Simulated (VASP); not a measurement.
# Ti5Si2Te (F-43m) in VASP: relaxation of cell and atoms with PBE

Aim: the relaxation of cell and atoms of Ti5Si2Te with PBE.

Program: VASP 6.6.1. These are calculated values, not measurements. Logs are shortened: lines on timing, memory, paths and dates and some standing lists are left out, and cuts for length are marked.

### Step 1. The cell of the first run

The structure is cubic, space group F-43m (No. 216). The conventional cell has a = 8.458 Å, b = 8.458 Å, c = 8.458 Å, α = 90.00°, β = 90.00°, γ = 90.00°. Within 2.4 Å of Ti (site symmetry 3m) lie 2 Si at 1.78 to 1.88 Å. Within 4.6 Å of Ti (site symmetry -43m) lie 12 Ti at 3.52 Å and 10 Si at 3.66 to 4.23 Å and 4 Te at 3.66 Å. Si (site symmetry -43m) has 4 Ti at 1.88 Å within 2.5 Å. Within 2.4 Å of Si (site symmetry -43m) lie 4 Ti at 1.78 Å. Within 4.6 Å of Te (site symmetry -43m) lie 16 Ti at 3.50 to 3.66 Å and 10 Si at 3.66 to 4.23 Å.

The cell was generated, and may not be a known phase.

### Step 2. Relaxation of cell and atoms, PBE

INCAR reads:

```
SYSTEM = Ti5Si2Te
  PREC = Accurate
  ENCUT = 500
  EDIFF = 1E-7
  ISMEAR = 0
  SIGMA = 0.2
  LREAL = .False.
  LASPH = .True.
  NELM = 120
  ALGO = Normal
  ISIF = 3
  LWAVE = .False.
  LCHARG = .False.
  GGA = PE
  IBRION = 2
  NSW = 36
  EDIFFG = -0.08
  GGA_COMPAT = .False.
  NELMIN = 4
```

KPOINTS reads:

```
regular mesh
0
Gamma
  3 3 3
  0 0 0
```

POSCAR reads:

```
Ti5Si2Te
1.0
    0.0000000000      4.2289356000      4.2289356000
    4.2289356000      0.0000000000      4.2289356000
    4.2289356000      4.2289356000      0.0000000000
Ti Si Te
5 2 1
Direct
    0.8784175300      0.8784175300      0.8784175300
    0.8784175300      0.8784175300      0.3647474200
    0.8784175300      0.3647474200      0.8784175300
    0.3647474200      0.8784175300      0.8784175300
    0.5000000000      0.5000000000      0.5000000000
    0.7500000000      0.7500000000      0.7500000000
    0.0000000000      0.0000000000      0.0000000000
    0.2500000000      0.2500000000      0.2500000000
```

Potentials or basis: VASP PAW PBE potentials, release 64 (Ti_sv, Si, Te).

On the command line:

```
> cat potpaw_PBE.64/Ti_sv/POTCAR potpaw_PBE.64/Si/POTCAR potpaw_PBE.64/Te/POTCAR > POTCAR
> mpirun -np 1 vasp_std > vasp.out
```

OUTCAR:

```text
SYSTEM = Ti5Si2Te
   PREC = Accurate
   ENCUT = 500
   EDIFF = 1E-7
   ISMEAR = 0
   LREAL = .False.
   LASPH = .True.
   NELM = 120
   ISIF = 3
   GGA = PE
   IBRION = 2
   NSW = 36
   EDIFFG = -0.08
   NELMIN = 4

 ion  position               nearest neighbor table
   1  0.878  0.878  0.878-   7 1.78   6 1.88   4 2.91   2 2.91   3 2.91
   2  0.878  0.878  0.365-   7 1.78   6 1.88   4 2.91   1 2.91   3 2.91
   3  0.878  0.365  0.878-   7 1.78   6 1.88   4 2.91   1 2.91   2 2.91
   4  0.365  0.878  0.878-   7 1.78   6 1.88   3 2.91   1 2.91   2 2.91
   5  0.500  0.500  0.500-
   6  0.750  0.750  0.750-   2 1.88   3 1.88   4 1.88   1 1.88
   7  0.000  0.000  0.000-   1 1.78   2 1.78   3 1.78   4 1.78
   8  0.250  0.250  0.250-

  LATTYP: Found a face centered cubic cell.
 ALAT       =     8.4578712000

  Lattice vectors:

 A1 = (   0.0000000000,   4.2289356000,   4.2289356000)
 A2 = (   4.2289356000,   0.0000000000,   4.2289356000)
 A3 = (   4.2289356000,   4.2289356000,   0.0000000000)

Analysis of symmetry for initial positions (statically):
=====================================================================
 Subroutine PRICEL returns:
 Original cell was already a primitive cell.

 Routine SETGRP: Setting up the symmetry group for a
 face centered cubic supercell.

 Subroutine GETGRP returns: Found 24 space group operations
 (whereof 24 operations were pure point group operations)
 out of a pool of 48 trial point group operations.

The static configuration has the point symmetry T_d .

Analysis of symmetry for dynamics (positions and initial velocities):
=====================================================================
 Subroutine PRICEL returns:
 Original cell was already a primitive cell.

 Routine SETGRP: Setting up the symmetry group for a
 face centered cubic supercell.

 Subroutine GETGRP returns: Found 24 space group operations
 (whereof 24 operations were pure point group operations)
 out of a pool of 48 trial point group operations.

The dynamic configuration has the point symmetry T_d .

 Subroutine INISYM returns: Found 24 space group operations
 (whereof 24 operations are pure point group operations),
 and found     1 'primitive' translations

----------------------------------------------------------------------------------------

                                     Primitive cell

  volume of cell :     151.2597

  direct lattice vectors                    reciprocal lattice vectors
     0.000000000  4.228935600  4.228935600    -0.118233061  0.118233061  0.118233061
     4.228935600  0.000000000  4.228935600     0.118233061 -0.118233061  0.118233061
     4.228935600  4.228935600  0.000000000     0.118233061  0.118233061 -0.118233061

  length of vectors
     5.980618080  5.980618080  5.980618080     0.204785668  0.204785668  0.204785668

  position of ions in fractional coordinates (direct lattice)
     0.878417530  0.878417530  0.878417530
     0.878417530  0.878417530  0.364747420
     0.878417530  0.364747420  0.878417530
     0.364747420  0.878417530  0.878417530
     0.500000000  0.500000000  0.500000000
     0.750000000  0.750000000  0.750000000
     0.000000000  0.000000000  0.000000000
     0.250000000  0.250000000  0.250000000

  ion indices of the primitive-cell ions
   primitive index   ion index
                 1           1
                 2           2
                 3           3
                 4           4
                 5           5
                 6           6
                 7           7
                 8           8

----------------------------------------------------------------------------------------

 KPOINTS: regular mesh

Automatic generation of k-mesh.
 Grid dimensions read from file:
 generate k-points for:    3    3    3

 Generating k-lattice:

  Cartesian coordinates                     Fractional coordinates (reciprocal lattice)
    -0.039411020  0.039411020  0.039411020     0.333333333  0.000000000  0.000000000
     0.039411020 -0.039411020  0.039411020     0.000000000  0.333333333  0.000000000
     0.039411020  0.039411020 -0.039411020     0.000000000  0.000000000  0.333333333

  Length of vectors
     0.068261889  0.068261889  0.068261889

  Shift w.r.t. Gamma in fractional coordinates (k-lattice)
     0.000000000  0.000000000  0.000000000

 Subroutine IBZKPT returns following result:
 ===========================================

 Found      4 irreducible k-points:

 Following reciprocal coordinates:
            Coordinates               Weight
  0.000000  0.000000  0.000000      1.000000
  0.333333  0.000000  0.000000      8.000000
  0.333333  0.333333  0.000000      6.000000
 -0.333333  0.333333  0.000000     12.000000
   k-points           NKPTS =      4   k-points in BZ     NKDIM =      4   number of bands    NBANDS=     44
   number of dos      NEDOS =    301   number of ions     NIONS =      8
   total plane-waves  NPLWV = 110592
   dimension x,y,z NGX =    48 NGY =   48 NGZ =   48
   dimension x,y,z NGXF=    96 NGYF=   96 NGZF=   96
   ions per type =               5   2   1
   NGX,Y,Z   is equivalent  to a cutoff of  13.34, 13.34, 13.34 a.u.
   NGXF,Y,Z  is equivalent  to a cutoff of  26.69, 26.69, 26.69 a.u.
 SYSTEM =  Ti5Si2Te
   PREC   = accura    normal or accurate (medium, high low for compatibility)
   ISTART =      0    job   : 0-new  1-cont  2-samecut
   ICHARG =      2    charge: 1-file 2-atom 10-const
   ISPIN  =      1    spin polarized calculation?
   LNONCOLLINEAR =      F non collinear calculations
   LSORBIT =      F    spin-orbit coupling
   LASPH  =      T    aspherical Exc in radial PAW
   ENCUT  =  500.0 eV  36.75 Ry    6.06 a.u.  10.90 10.90 10.90*2*pi/ulx,y,z
   NELM   =    120;   NELMIN=  4; NELMDL= -5     # of ELM steps
   EDIFF  = 0.1E-06   stopping-criterion for ELM
   LREAL  =      F    real-space projection
   EDIFFG = -.8E-01   stopping-criterion for IOM
   NSW    =     36    number of steps for IOM
   IBRION =      2    ionic relax: 0-MD 1-quasi-New 2-CG
   NFREE  =      1    steps in history (QN), initial steepest desc. (CG)
   ISIF   =      3    stress and relaxation
   ISYM   =      2    0-nonsym 1-usesym 2-fastsym
   POTIM  = 0.5000    time-step for ionic-motion
   TEBEG  =    0.0;   TEEND  =   0.0 temperature during run
   PSTRESS=    0.0 pullay stress
   NELECT =      74.0000    total number of electrons
   NUPDOWN=      -1.0000    fix difference up-down
   EMIN   =  10.00;   EMAX   =-10.00  energy-range for DOS
   EFERMI =   0.00;   METHOD = LEGACY
   ISMEAR =     0;   SIGMA  =   0.20  broadening in eV -4-tet -1-fermi 0-gaus
   EFERMI_NEDOS =   21; number of points for ismear=-14 and -15
   IALGO  =     38    algorithm
   IMIX   =      4    mixing-type and parameters
     AMIX     =   0.40;   BMIX     =  1.00
     AMIX_MAG =   1.60;   BMIX_MAG =  1.00
  volume/ion in A,a.u.               =      18.91       127.59
  Fermi-wavevector in a.u.,A,eV,Ry     =   1.289964  2.437679 22.640199  1.664008
  Thomas-Fermi vector in A             =   2.421825
   LORBIT       =      0    0 simple, 1 ext, 2 COOP (PROOUT), +10 PAW based schemes
   GGA     = PE    functional components
   LHFCALC =     F    Hartree Fock is set to
   AEXX    =    0.0000 exact exchange contribution
   IVDW    =     0    specifies the selected vdW correction
   LEPSILON=     F    determine dielectric tensor
   LRPA    =     F    only Hartree local field effects (RPA)
 conjugate gradient relaxation of ions
 non-spin polarized calculation
 Gauss-broadening in eV      SIGMA  =   0.20
  energy-cutoff  :      500.00
  volume of cell :      151.26
 maximum number of plane-waves:      3856
 NGX is ok and might be reduce to    48

--------------------------------------- Ionic step        1  -------------------------------------------

 number of electron      74.0000003 magnetization

 Free energy of the ion-electron system (eV)
  ---------------------------------------------------
  ext. energy  EPLUGINS =         0.00000000
  ---------------------------------------------------
  free energy    TOTEN  =       -25.56570425 eV

  energy without entropy =      -25.30753035  energy(sigma->0) =      -25.43661730

 E-fermi :   7.4051     XC(G=0): -10.5459

 val. band max:        7.3534169551   @ k =  -0.3333   0.3333   0.0000
 cond. band min:       7.4366842579   @ k =   0.3333   0.3333   0.0000
 fundamental gap:      0.0832673028
 Fermi energy:         7.4050908984

 k-point     1 :       0.0000    0.0000    0.0000
  band No.  band energies     occupation
      1     -50.1881      2.00000
      2     -48.6485      2.00000
      3     -48.5628      2.00000
      4     -48.5628      2.00000
      5     -48.5628      2.00000
      6     -26.4018      2.00000
[... 451 lines left out ...]
 POSITION                                       TOTAL-FORCE (eV/Angst)
 -----------------------------------------------------------------------------------
      9.11915      9.11915      9.11915         0.273726      0.273726      0.273726
      6.53413      6.53413      9.11915        -0.273726     -0.273726      0.273726
      6.53413      9.11915      6.53413        -0.273726      0.273726     -0.273726
      9.11915      6.53413      6.53413         0.273726     -0.273726     -0.273726
      5.21776      5.21776      5.21776        -0.000000     -0.000000     -0.000000
      7.82664      7.82664      7.82664        -0.000000     -0.000000     -0.000000
      0.00000      0.00000      0.00000        -0.000000     -0.000000     -0.000000
      2.60888      2.60888      2.60888        -0.000000     -0.000000     -0.000000
 -----------------------------------------------------------------------------------
    total drift:                               -0.000206     -0.000206     -0.000206

  FREE ENERGIE OF THE ION-ELECTRON SYSTEM (eV)
  ---------------------------------------------------
  free  energy   TOTEN  =       -38.4530219367 eV

  energy  without entropy=      -37.9582471894  energy(sigma->0) =      -38.20563456

--------------------------------------- Ionic step        8  -------------------------------------------

 number of electron      73.9999970 magnetization

 Free energy of the ion-electron system (eV)
  ---------------------------------------------------
  ext. energy  EPLUGINS =         0.00000000
  ---------------------------------------------------
  free energy    TOTEN  =       -38.55096525 eV

  energy without entropy =      -38.07780737  energy(sigma->0) =      -38.31438631

 E-fermi :   2.7700     XC(G=0):  -8.1720

 val. band max:        2.7074554632   @ k =  -0.3333   0.3333   0.0000
 cond. band min:       2.8216688784   @ k =   0.0000   0.0000   0.0000
 fundamental gap:      0.1142134152
 Fermi energy:         2.7700470162

 k-point     1 :       0.0000    0.0000    0.0000
  band No.  band energies     occupation
      1     -55.2207      2.00000
      2     -54.4840      2.00000
      3     -54.4777      2.00000
      4     -54.4777      2.00000
      5     -54.4777      2.00000
      6     -31.4839      2.00000
[... 199 lines left out ...]
 POSITION                                       TOTAL-FORCE (eV/Angst)
 -----------------------------------------------------------------------------------
      8.99838      8.99838      8.99838         0.021055      0.021055      0.021055
      6.42668      6.42668      8.99838        -0.021055     -0.021055      0.021055
      6.42668      8.99838      6.42668        -0.021055      0.021055     -0.021055
      8.99838      6.42668      6.42668         0.021055     -0.021055     -0.021055
      5.14169      5.14169      5.14169         0.000000      0.000000      0.000000
      7.71253      7.71253      7.71253         0.000000      0.000000      0.000000
      0.00000      0.00000      0.00000         0.000000      0.000000      0.000000
      2.57084      2.57084      2.57084         0.000000      0.000000      0.000000
 -----------------------------------------------------------------------------------
    total drift:                               -0.000203     -0.000203     -0.000203

  FREE ENERGIE OF THE ION-ELECTRON SYSTEM (eV)
  ---------------------------------------------------
  free  energy   TOTEN  =       -38.5509652537 eV

  energy  without entropy=      -38.0778073665  energy(sigma->0) =      -38.31438631

 reached required accuracy - stopping structural energy minimisation
```

It took 12 min on 1 thread of Intel Xeon 8481C, shared host; peak memory 0.35 GiB.

What came out:

```yaml
Free_energy: -38.5510 eV
Relaxed_volume: 33.98 Å³/atom
Relaxed_cell: a = 7.271 Å, b = 7.271 Å, c = 7.271 Å, α = 60.00°, β = 60.00°, γ = 60.00°
Space_group_after_relaxing_to_0.1_Å: F-43m (No. 216)
Energy_gained_by_relaxing: 1623.2 meV/atom
Ionic_steps: 8
Pressure_after_relaxing: -0.3 GPa
Largest_force_after_relaxing: 0.036 eV/Å
Band_gap_on_the_k_mesh: zero (bands 37 and 38 overlap by 0.14 eV)
```

Forces on the atoms (eV/Å):
```
Ti   0.021  0.021  0.021
Ti  -0.021 -0.021  0.021
Ti  -0.021  0.021 -0.021
Ti   0.021 -0.021 -0.021
Ti   0.000  0.000  0.000
Si   0.000  0.000  0.000
Si   0.000  0.000  0.000
Te   0.000  0.000  0.000
```

Step by step:
```csv
step,energy change (eV),largest force (eV/Å),pressure (GPa),volume (Å³)
1,0.0000,4.7648,53.90,151.26
2,-10.3175,3.2136,-3.09,337.60
3,-11.8630,3.8032,3.90,249.25
4,-11.8570,3.8246,1.80,264.64
5,-11.8763,3.8284,2.33,260.42
6,-12.8112,0.2543,-2.23,291.76
7,-12.8873,0.4741,-1.57,284.11
8,-12.9853,0.0365,-0.35,271.86
```

Final structure:
```cif
data_structure
_symmetry_space_group_name_H-M 'P 1'
_symmetry_Int_Tables_number 1
_cell_length_a 7.2714
_cell_length_b 7.2714
_cell_length_c 7.2714
_cell_angle_alpha 60.000
_cell_angle_beta 60.000
_cell_angle_gamma 60.000
_cell_volume 271.86
loop_
_atom_site_label
_atom_site_type_symbol
_atom_site_fract_x
_atom_site_fract_y
_atom_site_fract_z
_atom_site_occupancy
Ti1 Ti 0.87504 0.87504 0.87504 1
Ti2 Ti 0.87504 0.87504 0.37488 1
Ti3 Ti 0.87504 0.37488 0.87504 1
Ti4 Ti 0.37488 0.87504 0.87504 1
Ti5 Ti 0.50000 0.50000 0.50000 1
Si1 Si 0.75000 0.75000 0.75000 1
Si2 Si 0.00000 0.00000 0.00000 1
Te1 Te 0.25000 0.25000 0.25000 1
```

Levels at points of the mesh, in eV from the Fermi level:
```csv
k point,band 33,band 34,band 35,band 36,band 37,band 38,band 39,band 40
"(0.00, 0.00, 0.00)",-0.72,-0.47,-0.47,0.05,0.05,0.10,0.10,0.10
```

Caveat: the k points lie up to 0.35 Å⁻¹ apart in the final cell; the volume moved by over 15 % at a fixed basis, so the end points are rough; spin-orbit coupling is left out, which moves the levels of the heavy elements; the relaxation stopped at a loose force limit of 0.08 eV/Å, so its end isn't a converged minimum.

The gap in the log of VASP goes by the Fermi energy; the results here count the filled bands.